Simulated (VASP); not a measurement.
A run of VASP 6.6.1 is set up as follows.

Contents of INCAR:

```
SYSTEM = Mg2Si3N
ALGO     = Normal         ! electronic algorithm
EDIFF    = 1E-6           ! SCF threshold, eV
ENCUT    = 600            ! plane-wave cutoff, eV
GGA      = PE             ! functional
GGA_COMPAT= .FALSE.      
ISIF     = 2              ! what is computed and relaxed
ISMEAR   = 0              ! smearing method
LASPH    = .TRUE.         ! aspherical terms in the spheres
LCHARG   = .FALSE.        ! write CHGCAR
LREAL    = .FALSE.        ! projectors in reciprocal space
LWAVE    = .FALSE.        ! write WAVECAR
NBANDS   = 33             ! bands
NELM     = 120            ! most SCF steps
PREC     = Accurate       ! precision mode
SIGMA    = 0.2            ! smearing width, eV
```

Contents of KPOINTS:

```
k-points
0
G
  6 6 1
  0 0 0
```

POSCAR

```
Mg2Si3N
1.0
    3.2179470911      0.0000000000      0.0000000000
   -1.6089735456      2.7868239289      0.0000000000
    0.0000000000      0.0000000000     20.4170365478
Mg Si N
4 6 2
Direct
    0.6666666667      0.3333333333      0.4492402141
    0.6666666667      0.3333333333      0.9492402141
    0.3333333333      0.6666666667      0.0507597859
    0.3333333333      0.6666666667      0.5507597859
    0.3333333333      0.6666666667      0.3312757832
    0.3333333333      0.6666666667      0.8312757832
    0.0000000000      0.0000000000      0.2500000000
    1.0000000000      1.0000000000      0.7500000000
    0.6666666667      0.3333333333      0.1687242168
    0.6666666667      0.3333333333      0.6687242168
    0.0000000000      0.0000000000      0.0000000000
    0.0000000000      0.0000000000      0.5000000000
```

Potentials or basis: VASP PAW PBE potentials, release 64 (Mg, Si, N).

The run is started by

```sh
$ cat potpaw_PBE.64/Mg/POTCAR potpaw_PBE.64/Si/POTCAR potpaw_PBE.64/N/POTCAR > POTCAR
$ mpirun -np 1 vasp_std > vasp.out
```

Question: Estimate the pressure.

Answer: 0.0 GPa.

Question: What does it give for the band gap on the k mesh?

Answer: Zero (bands 21 and 22 overlap by 3.81 eV).

Stress tensor (GPa, compression positive):
```
-0.07  0.00  0.00
 0.00 -0.07  0.00
 0.00  0.00  0.10
```

Caveat: the k points lie up to 0.38 Å⁻¹ apart, too coarse for converged energies and pressures of a metal.

The PBE single point behind this (12 atoms in its input) needed 85 s of wall time on one MPI rank of Intel Xeon 8481C. The host was shared, so the time is rough.
